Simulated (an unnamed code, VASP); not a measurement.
Cd in VASP and in the unnamed code

```
CELL_PARAMETERS angstrom
2.42058 1.39752 1.16757
-2.42058 1.39752 1.16757
0.00000 -2.79504 1.16757
ATOMIC_POSITIONS crystal
Cd 0.00000 0.00000 0.00000
```

Alike in both runs: functional PBE; k mesh 21 × 21 × 21; occupations gaussian, width 0.1 eV; no spin polarisation.

The unnamed code relaxed the structure, and its values are those at the end. VASP's run is a single point on that final structure, the one shown.

```csv
,VASP,unnamed code
version,VASP 6.6.1,unnamed code
potentials or method,"VASP PAW PBE potentials, release 64 (Cd)","scalar-relativistic, plane waves, PAW"
plane-wave cutoff (eV),520,420
valence electrons in the cell,12,20
```

```csv
,VASP,unnamed code,unnamed code less VASP
gap on the k mesh at the Fermi level (eV),none,none,-
pressure (GPa),0.2,0.0,-0.23
```

A gap of «none» marks a metal or a gap that the smearing closes. VASP's potentials hold 12 valence electrons a cell and the unnamed code's 20, so a difference there can come from the potentials and not from the codes.
